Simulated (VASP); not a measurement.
# From an unnamed-code input to VASP: CdS (strained zincblende)

Unnamed-code input

```yaml
crystal:
  lattice:
    - [0.0, 2.8804305462, 2.8804305462]
    - [2.8804305462, 0.0, 2.8804305462]
    - [2.8804305462, 2.8804305462, 0.0]
  atoms:
    - { symbol: Cd, position: [0.0, 0.0, 0.0] }
    - { symbol: S, position: [0.25, 0.25, 0.25] }
kpoints:
  mp_grid: { grid: [8, 8, 8] }
  band_path:
    path:
      - [0.0, 0.0, 0.0]
      - [-0.5, -0.5, 0.0]
      - [-0.375, -0.375, 0.25]
      - [-0.375, 0.0, 0.375]
      - [0.0, 0.0, 0.5]
      - [-0.5, -0.25, 0.25]
    npoints: 1
hamiltonian:
  xc: pbe
scf:
  occupations: { method: fermi_dirac, width: 0.02 }
  n_extra_bands: 4
output:
  forces: true
  stress: true
  eigenvalues: true
  write_density: true
  write_potential: true
  elf: true
  volumetric_format: npy
```

Problem. Which VASP files do the same job?

Solution. 

INCAR

```
LASPH = .TRUE.
LCHARG = .FALSE.
SIGMA = 0.02
PREC = Accurate
NBANDS = 16
LWAVE = .FALSE.
ENCUT = 520
ISMEAR = -1
EDIFF = 1E-7
IBRION = -1
LREAL = .FALSE.
ISIF = 2
NELM = 120
NSW = 0
GGA = PE
```

KPOINTS

```
KPOINTS created by Atomic Simulation Environment
0
Gamma
8 8 8
0 0 0
```

KPOINTS_OPT

```
special points
6
Reciprocal
0.0000000000 0.0000000000 0.0000000000 1
-0.5000000000 -0.5000000000 0.0000000000 1
-0.3750000000 -0.3750000000 0.2500000000 1
-0.3750000000 0.0000000000 0.3750000000 1
0.0000000000 0.0000000000 0.5000000000 1
-0.5000000000 -0.2500000000 0.2500000000 1
```

POSCAR

```
Cd S
 1.0000000000000000
     0.0000000000000000    2.8804305461999999    2.8804305461999999
     2.8804305461999999    0.0000000000000000    2.8804305461999999
     2.8804305461999999    2.8804305461999999    0.0000000000000000
 Cd  S
   1   1
Cartesian
  0.0000000000000000  0.0000000000000000  0.0000000000000000
  1.4402152731000000  1.4402152731000000  1.4402152731000000
```

VASP ran with the recommended PBE PAW datasets (18 valence electrons in the cell). Other inputs would serve too.

|  | unnamed code | VASP |
| --- | --- | --- |
| gap between bands v and c | 1.22 eV | 1.23 eV |
| least direct gap | 1.22 eV | 1.23 eV |
| pressure | 5.5 GPa | 5.9 GPa |

Each program uses its own PAW datasets. VASP's cell holds 18 valence electrons and the unnamed code's 26. The unnamed code's stress includes a Pulay correction; VASP's doesn't.

VASP's potentials hold 18 valence electrons a cell and the unnamed code's 26, so a difference between the two programs can come from the potentials and not from the codes.

The PBE single point behind this (2 atoms in its input) took 23 s of wall time on one MPI rank of Intel Xeon Platinum 8488C. The command was `mpirun -np 1 vasp_std`. The host was shared with other jobs.
